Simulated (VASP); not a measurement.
GaHgS:

```
Ga Hg S
1.0
     3.96910    0.00000    0.00000
     0.00000    3.96910    0.00000
     0.00000    0.00000    4.04270
Ga Hg S
1 1 1
Direct
  0.50000 0.50000 0.00000
  0.50000 0.50000 0.50000
  0.00000 0.00000 0.00000
```

The cell was generated, and may not be a known phase.

| Property | Result |
| --- | --- |
| Program | VASP 6.6.1 |
| Task | relaxation of cell and atoms |
| Functional | PBE |
| Potentials or basis | VASP PAW PBE potentials, release 64 (Ga_d, Hg, S) |
| Cutoff | 500 eV |
| k mesh | 4 × 4 × 4 |
| Occupations | gaussian, width 0.1 eV |
| Spin | no spin polarisation |

At the start: pressure 38.1 GPa; volume 21.23 Å³/atom.

**Question.** Where does the relaxation end?

**Answer.** Over 15 steps the energy falls by 1661.7 meV/atom and the volume is 24.19 Å³/atom (+13.9 %); space group P4/mmm (No. 123, to 0.1 Å) before and after.

The path:
| step | energy change (eV) | largest force (eV/Å) | pressure (GPa) | volume (Å³) |
| --- | --- | --- | --- | --- |
| 1 | 0.0000 | 0.0000 | 38.15 | 63.69 |
| 2 | -3.5897 | 0.0000 | -10.90 | 108.04 |
| 3 | -4.5918 | 0.0000 | -4.84 | 85.08 |
| 4 | -4.5937 | 0.0000 | -4.76 | 84.67 |
| 5 | -4.5945 | 0.0000 | -4.46 | 83.58 |
| 6 | -4.5949 | 0.0000 | -4.58 | 83.96 |
| 7 | -4.8685 | 0.0000 | -2.20 | 76.13 |
| 8 | -4.9387 | 0.0000 | 0.09 | 71.88 |
| 9 | -4.8225 | 0.0000 | 6.68 | 63.70 |
| 10 | -4.9475 | 0.0000 | 0.93 | 70.37 |
| 11 | -4.9484 | 0.0000 | 1.31 | 69.73 |
| 12 | -4.9768 | 0.0000 | 0.95 | 70.61 |
| 13 | -4.9808 | 0.0000 | 0.84 | 71.03 |
| 14 | -4.9808 | 0.0000 | 0.83 | 71.08 |
| 15 | -4.9851 | 0.0000 | 0.08 | 72.56 |

Final structure:
```yaml
crystal:
  lattice:
    - [3.55506, 0.00000, 0.00000]
    - [0.00000, 3.55506, 0.00000]
    - [0.00000, 0.00000, 5.74089]
  atoms:
    - { symbol: Ga, position: [0.50000, 0.50000, 0.00000] }
    - { symbol: Hg, position: [0.50000, 0.50000, 0.50000] }
    - { symbol: S, position: [0.00000, 0.00000, 0.00000] }
```

Caveat: the k points lie up to 0.44 Å⁻¹ apart in the final cell, too coarse for converged energies and pressures of a metal; a cell axis changed by over 15 % at a fixed basis, so the end point is rough.

Time and hardware: the PBE cell relaxation behind this (3 atoms in its input) took 4.5 min (wall time) on one MPI rank of Intel Xeon 8481C. Launch command: `mpirun -np 1 vasp_std > vasp.out`. The host was shared with other jobs, which can slow a run.
